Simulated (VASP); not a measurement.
# Al5P2 (P-3m1) in VASP: relaxation of cell and atoms with PBE

Aim: the relaxation of cell and atoms of Al5P2 with PBE.

All numbers are computed with VASP 6.6.1; they aren't measurements. Logs are shortened: lines on timing, memory, paths and dates and some standing lists are left out, and cuts for length are marked.

## (1) The cell of the first run

The structure is trigonal, space group P-3m1 (No. 164). Conventional cell: a = 3.612 Å, b = 3.612 Å, c = 11.961 Å, α = 90.00°, β = 90.00°, γ = 120.00°. Within 3.2 Å of Al (site symmetry 3m) lie 3 P at 2.43 Å and 1 Al at 2.62 Å. Within 3.7 Å of Al (site symmetry 3m) lie 3 P at 2.61 Å and 12 Al at 2.79 to 3.61 Å. Al (site symmetry -3m) has 12 Al at 2.79 to 3.61 Å within 3.7 Å. P (site symmetry 3m) has 6 Al at 2.43 to 2.61 Å within 3.2 Å.

## (2) Relaxation of cell and atoms, PBE

INCAR reads:

```
SYSTEM = Al5P2
ALGO = Normal ; EDIFF = 1E-7
EDIFFG = -0.01 ; ENCUT = 600
GGA = PE ; IBRION = 2
ISIF = 3 ; ISMEAR = 0
LASPH = .TRUE. ; LCHARG = .FALSE.
LREAL = .FALSE. ; LWAVE = .FALSE.
NELM = 100 ; NSW = 100
PREC = Accurate ; SIGMA = 0.1
```

KPOINTS reads:

```
k-points
0
G
  12 12 4
  0 0 0
```

POSCAR reads:

```
Al5P2
1.0
    3.6123660995      0.0000000000      0.0000000000
   -1.8061830497      3.1284008099      0.0000000000
    0.0000000000      0.0000000000     11.9607925585
Al P
5 2
Direct
    0.0000000000      0.0000000000      0.8905550884
    0.3333333333      0.6666666667      0.6555164770
    0.0000000000      0.0000000000      0.1094449116
    0.6666666667      0.3333333333      0.3444835230
    0.0000000000      0.0000000000      0.5000000000
    0.6666666667      0.3333333333      0.7869114572
    0.3333333333      0.6666666667      0.2130885428
```

Potentials or basis: VASP PAW PBE potentials, release 64 (Al, P).

The run is started by

```
cat potpaw_PBE.64/Al/POTCAR potpaw_PBE.64/P/POTCAR > POTCAR
mpirun -np 1 vasp_std > vasp.out
```

OUTCAR:

```text
SYSTEM = Al5P2
   EDIFF = 1E-7
   EDIFFG = -0.01
   ENCUT = 600
   GGA = PE
   IBRION = 2
   ISIF = 3
   ISMEAR = 0
   LASPH = .TRUE.
   LREAL = .FALSE.
   NELM = 100
   NSW = 100
   PREC = Accurate

 ion  position               nearest neighbor table
   1  0.000  0.000  0.891-   6 2.43   6 2.43   6 2.43   3 2.62
   2  0.333  0.667  0.656-   6 2.61   6 2.61   6 2.61   5 2.79   5 2.79   5 2.79
   3  0.000  0.000  0.109-   7 2.43   7 2.43   7 2.43   1 2.62
   4  0.667  0.333  0.344-   7 2.61   7 2.61   7 2.61   5 2.79   5 2.79   5 2.79
   5  0.000  0.000  0.500-   2 2.79   4 2.79   2 2.79   4 2.79   4 2.79   2 2.79
   6  0.667  0.333  0.787-   1 2.43   1 2.43   1 2.43   2 2.61   2 2.61   2 2.61
   7  0.333  0.667  0.213-   3 2.43   3 2.43   3 2.43   4 2.61   4 2.61   4 2.61

  LATTYP: Found a hexagonal cell.
 ALAT       =     3.6123660995
 C/A-ratio  =     3.3110687646

  Lattice vectors:

 A1 = (   3.6123660995,   0.0000000000,   0.0000000000)
 A2 = (  -1.8061830497,   3.1284008099,   0.0000000000)
 A3 = (   0.0000000000,   0.0000000000,  11.9607925585)

Analysis of symmetry for initial positions (statically):
=====================================================================
 Subroutine PRICEL returns:
 Original cell was already a primitive cell.

 Routine SETGRP: Setting up the symmetry group for a
 hexagonal supercell.

 Subroutine GETGRP returns: Found 12 space group operations
 (whereof 12 operations were pure point group operations)
 out of a pool of 24 trial point group operations.

The static configuration has the point symmetry D_3d.

Analysis of symmetry for dynamics (positions and initial velocities):
=====================================================================
 Subroutine PRICEL returns:
 Original cell was already a primitive cell.

 Routine SETGRP: Setting up the symmetry group for a
 hexagonal supercell.

 Subroutine GETGRP returns: Found 12 space group operations
 (whereof 12 operations were pure point group operations)
 out of a pool of 24 trial point group operations.

The dynamic configuration has the point symmetry D_3d.

 Subroutine INISYM returns: Found 12 space group operations
 (whereof 12 operations are pure point group operations),
 and found     1 'primitive' translations

----------------------------------------------------------------------------------------

                                     Primitive cell

  volume of cell :     135.1681

  direct lattice vectors                    reciprocal lattice vectors
     3.612366099  0.000000000  0.000000000     0.276826870  0.159826068  0.000000000
    -1.806183050  3.128400810  0.000000000     0.000000000  0.319652136  0.000000000
     0.000000000  0.000000000 11.960792558     0.000000000  0.000000000  0.083606500

  length of vectors
     3.612366099  3.612366099 11.960792558     0.319652136  0.319652136  0.083606500

  position of ions in fractional coordinates (direct lattice)
     0.000000000  0.000000000  0.890555088
     0.333333333  0.666666667  0.655516477
     0.000000000  0.000000000  0.109444912
     0.666666667  0.333333333  0.344483523
     0.000000000  0.000000000  0.500000000
     0.666666667  0.333333333  0.786911457
     0.333333333  0.666666667  0.213088543

  ion indices of the primitive-cell ions
   primitive index   ion index
                 1           1
                 2           2
                 3           3
                 4           4
                 5           5
                 6           6
                 7           7

----------------------------------------------------------------------------------------

 KPOINTS: k-points

Automatic generation of k-mesh.
 Grid dimensions read from file:
 generate k-points for:   12   12    4

 Generating k-lattice:

  Cartesian coordinates                     Fractional coordinates (reciprocal lattice)
     0.023068906  0.013318839  0.000000000     0.083333333  0.000000000  0.000000000
     0.000000000  0.026637678  0.000000000     0.000000000  0.083333333  0.000000000
     0.000000000  0.000000000  0.020901625     0.000000000  0.000000000  0.250000000

  Length of vectors
     0.026637678  0.026637678  0.020901625

  Shift w.r.t. Gamma in fractional coordinates (k-lattice)
     0.000000000  0.000000000  0.000000000

 Subroutine IBZKPT returns following result:
 ===========================================

 Found     69 irreducible k-points:

 Following reciprocal coordinates:
            Coordinates               Weight
  0.000000  0.000000  0.000000      1.000000
  0.083333 -0.000000  0.000000      6.000000
  0.166667 -0.000000  0.000000      6.000000
  0.250000 -0.000000  0.000000      6.000000
  0.333333  0.000000  0.000000      6.000000
  0.416667 -0.000000  0.000000      6.000000
[... 16 lines left out ...]
  0.166667 -0.000000  0.250000      6.000000
  0.000000  0.166667  0.250000      6.000000
 [... further k-points ...]
   k-points           NKPTS =     69   k-points in BZ     NKDIM =     69   number of bands    NBANDS=     16
   number of dos      NEDOS =    301   number of ions     NIONS =      7
   total plane-waves  NPLWV =  86400
   dimension x,y,z NGX =    30 NGY =   30 NGZ =   96
   dimension x,y,z NGXF=    60 NGYF=   60 NGZF=  192
   ions per type =               5   2
   NGX,Y,Z   is equivalent  to a cutoff of  13.81, 13.81, 13.34 a.u.
   NGXF,Y,Z  is equivalent  to a cutoff of  27.61, 27.61, 26.69 a.u.
 SYSTEM =  Al5P2
   PREC   = accura    normal or accurate (medium, high low for compatibility)
   ISTART =      0    job   : 0-new  1-cont  2-samecut
   ICHARG =      2    charge: 1-file 2-atom 10-const
   ISPIN  =      1    spin polarized calculation?
   LNONCOLLINEAR =      F non collinear calculations
   LSORBIT =      F    spin-orbit coupling
   LASPH  =      T    aspherical Exc in radial PAW
   ENCUT  =  600.0 eV  44.10 Ry    6.64 a.u.   7.21  7.21 23.89*2*pi/ulx,y,z
   NELM   =    100;   NELMIN=  2; NELMDL= -5     # of ELM steps
   EDIFF  = 0.1E-06   stopping-criterion for ELM
   LREAL  =      F    real-space projection
   EDIFFG = -.1E-01   stopping-criterion for IOM
   NSW    =    100    number of steps for IOM
   IBRION =      2    ionic relax: 0-MD 1-quasi-New 2-CG
   NFREE  =      1    steps in history (QN), initial steepest desc. (CG)
   ISIF   =      3    stress and relaxation
   ISYM   =      2    0-nonsym 1-usesym 2-fastsym
   POTIM  = 0.5000    time-step for ionic-motion
   TEBEG  =    0.0;   TEEND  =   0.0 temperature during run
   PSTRESS=    0.0 pullay stress
   NELECT =      25.0000    total number of electrons
   NUPDOWN=      -1.0000    fix difference up-down
   EMIN   =  10.00;   EMAX   =-10.00  energy-range for DOS
   EFERMI =   0.00;   METHOD = LEGACY
   ISMEAR =     0;   SIGMA  =   0.10  broadening in eV -4-tet -1-fermi 0-gaus
   EFERMI_NEDOS =   21; number of points for ismear=-14 and -15
   IALGO  =     38    algorithm
   IMIX   =      4    mixing-type and parameters
     AMIX     =   0.40;   BMIX     =  1.00
     AMIX_MAG =   1.60;   BMIX_MAG =  1.00
  volume/ion in A,a.u.               =      19.31       130.31
  Fermi-wavevector in a.u.,A,eV,Ry     =   0.932746  1.762635 11.837278  0.870015
  Thomas-Fermi vector in A             =   2.059376
   LORBIT       =      0    0 simple, 1 ext, 2 COOP (PROOUT), +10 PAW based schemes
   GGA     = PE    functional components
   LHFCALC =     F    Hartree Fock is set to
   AEXX    =    0.0000 exact exchange contribution
   IVDW    =     0    specifies the selected vdW correction
   LEPSILON=     F    determine dielectric tensor
   LRPA    =     F    only Hartree local field effects (RPA)
 conjugate gradient relaxation of ions
 non-spin polarized calculation
 Gauss-broadening in eV      SIGMA  =   0.10
  energy-cutoff  :      600.00
  volume of cell :      135.17
 maximum number of plane-waves:      4535
 NGX is ok and might be reduce to    30

--------------------------------------- Ionic step        1  -------------------------------------------

 number of electron      24.9999999 magnetization

 Free energy of the ion-electron system (eV)
  ---------------------------------------------------
  ext. energy  EPLUGINS =         0.00000000
  ---------------------------------------------------
  free energy    TOTEN  =       -30.00696628 eV

  energy without entropy =      -29.99893116  energy(sigma->0) =      -30.00294872

------------------------ aborting loop because EDIFF is reached ----------------------------------------

  FORCE on cell =-STRESS in cart. coord.  units (eV):
  Direction    XX          YY          ZZ          XY          YZ          ZX
  --------------------------------------------------------------------------------------
  -------------------------------------------------------------------------------------
  Total       -0.8669187     -0.8669187      0.5381243     -0.0000000      0.0000000      0.0000000
  in kB      -10.2757810    -10.2757810      6.3785071     -0.0000000      0.0000000      0.0000000
  external PRESSURE =      -4.7243516 kB  Pullay stress =       0.0000000 kB
[... 104 lines left out ...]
  FREE ENERGIE OF THE ION-ELECTRON SYSTEM (eV)
  ---------------------------------------------------
  free  energy   TOTEN  =       -30.0234413665 eV

  energy  without entropy=      -30.0143829907  energy(sigma->0) =      -30.01891218

[... ionic steps 4 to 7 ...]

--------------------------------------- Ionic step        8  -------------------------------------------

 number of electron      25.0000000 magnetization

------------------------ aborting loop because EDIFF is reached ----------------------------------------
[... 77 lines left out ...]
--------------------------------------- Ionic step       10  -------------------------------------------

 number of electron      25.0000000 magnetization

 Free energy of the ion-electron system (eV)
  ---------------------------------------------------
  ext. energy  EPLUGINS =         0.00000000
  ---------------------------------------------------
  free energy    TOTEN  =       -30.02816998 eV

  energy without entropy =      -30.01735745  energy(sigma->0) =      -30.02276372

 E-fermi :   6.5083     XC(G=0):  -9.6502

 val. band max:        6.5078730535   @ k =   0.1667   0.1667   0.0000
 cond. band min:       6.5101014222   @ k =   0.3333   0.0833   0.2500
 fundamental gap:      0.0022283686
 Fermi energy:         6.5082910247

 k-point     1 :       0.0000    0.0000    0.0000
  band No.  band energies     occupation
      1      -6.5271      2.00000
      2      -6.4089      2.00000
      3      -2.3315      2.00000
      4      -0.6043      2.00000
      5      -0.1063      2.00000
      6       3.7725      2.00000
[... 433 lines left out ...]
      3      -1.8395      2.00000
      4      -0.6657      2.00000
      5       0.8600      2.00000
      6       2.8257      2.00000
[... 8 lines left out ...]
     15       9.1841      0.00000
     16       9.7102      0.00000

 [... further k-points ...]

------------------------ aborting loop because EDIFF is reached ----------------------------------------

  FORCE on cell =-STRESS in cart. coord.  units (eV):
  Direction    XX          YY          ZZ          XY          YZ          ZX
  --------------------------------------------------------------------------------------
  -------------------------------------------------------------------------------------
  Total       -0.0118944     -0.0118944     -0.0471356     -0.0000000      0.0000000     -0.0000000
  in kB       -0.1430015     -0.1430015     -0.5666927     -0.0000000      0.0000000     -0.0000000
  external PRESSURE =      -0.2842319 kB  Pullay stress =       0.0000000 kB
[... 22 lines left out ...]
  FREE ENERGIE OF THE ION-ELECTRON SYSTEM (eV)
  ---------------------------------------------------
  free  energy   TOTEN  =       -30.0281699782 eV

  energy  without entropy=      -30.0173574545  energy(sigma->0) =      -30.02276372

 reached required accuracy - stopping structural energy minimisation
```

Wall time 25 min (1 thread of Intel Xeon 8259CL, shared host); peak memory 0.39 GiB.

Results:

```
Free energy                           : -30.0282 eV
Relaxed volume                        : 19.04 Å³/atom
Relaxed cell                          : a = 3.562 Å, b = 3.562 Å, c = 12.129 Å, α = 90.00°, β = 90.00°, γ = 120.00°
Space group after relaxing (to 0.1 Å) : P-3m1 (No. 164)
Energy gained by relaxing             : 3.0 meV/atom
Ionic steps                           : 10
Pressure after relaxing               : 0.0 GPa
Largest force after relaxing          : 0.010 eV/Å
Band gap on the k mesh                : zero (an odd number of electrons rules out a gap without spin polarisation)
```

Forces on the atoms (eV/Å):
```
Al   0.000  0.000 -0.010
Al   0.000  0.000  0.006
Al   0.000  0.000  0.010
Al   0.000  0.000 -0.006
Al   0.000  0.000  0.000
P    0.000  0.000  0.005
P    0.000  0.000 -0.005
```

Step by step:
```tsv
step	energy change (eV)	largest force (eV/Å)	pressure (GPa)	volume (Å³)
1	0.0000	0.1475	-0.47	135.17
2	-0.0117	0.1103	-0.08	134.05
3	-0.0165	0.1166	0.35	132.84
4	-0.0191	0.1010	-0.15	133.53
5	-0.0191	0.0996	-0.20	133.61
6	-0.0206	0.0390	-0.08	133.39
7	-0.0209	0.0346	0.00	133.23
8	-0.0211	0.0214	0.01	133.20
9	-0.0211	0.0184	0.03	133.16
10	-0.0212	0.0099	-0.03	133.26
```

Final structure:
```
Al P
1.0
     3.56180    0.00000    0.00000
    -1.78090    3.08461    0.00000
     0.00000    0.00000   12.12945
Al P
5 2
Direct
  0.00000 0.00000 0.89287
  0.33333 0.66667 0.65859
  0.00000 0.00000 0.10713
  0.66667 0.33333 0.34141
  0.00000 0.00000 0.50000
  0.66667 0.33333 0.78686
  0.33333 0.66667 0.21314
```
